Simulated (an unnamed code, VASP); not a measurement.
# Sb2Pt in VASP and in the unnamed code

```
Sb Pt
1.0
     3.32134    3.32134    0.00000
    -3.32134    3.32134    0.00000
     0.00000    0.00000    6.64268
Sb Pt
4 2
Direct
  0.50000 0.00000 0.25000
  0.00000 0.50000 0.75000
  0.50000 0.00000 0.75000
  0.00000 0.50000 0.25000
  0.00000 0.00000 0.00000
  0.50000 0.50000 0.50000
```

Alike in both runs: task relaxation of cell and atoms; functional PBE; k mesh 8 × 8 × 6; occupations gaussian, width 0.1 eV; no spin polarisation.

|  | VASP | unnamed code |
| --- | --- | --- |
| version | VASP 6.6.1 | unnamed code |
| potentials or method | VASP PAW PBE potentials, release 64 (Sb, Pt), cutoff 600 eV | scalar-relativistic, plane waves, PAW |
| valence electrons in the cell | 40 | 96 |

The unnamed code gave:

| Quantity | Value |
| --- | --- |
| gap on the k mesh at the Fermi level, each at its own relaxed structure (eV) | none |
| relaxed volume (Å³/atom) | 24.43 |
| relaxed length of the cell vector where the two differ most in proportion (Å) | 6.643 |

What did VASP give for the same quantities?

gap on the k mesh at the Fermi level, each at its own relaxed structure (eV): none; relaxed volume (Å³/atom): 24.38; relaxed length of the cell vector where the two differ most in proportion (Å): 6.635.

A gap of «none» marks a metal or a gap that the smearing closes. VASP's potentials hold 40 valence electrons a cell and the unnamed code's 96, so a difference there can come from the potentials and not from the codes.

Spin-orbit coupling is off throughout.
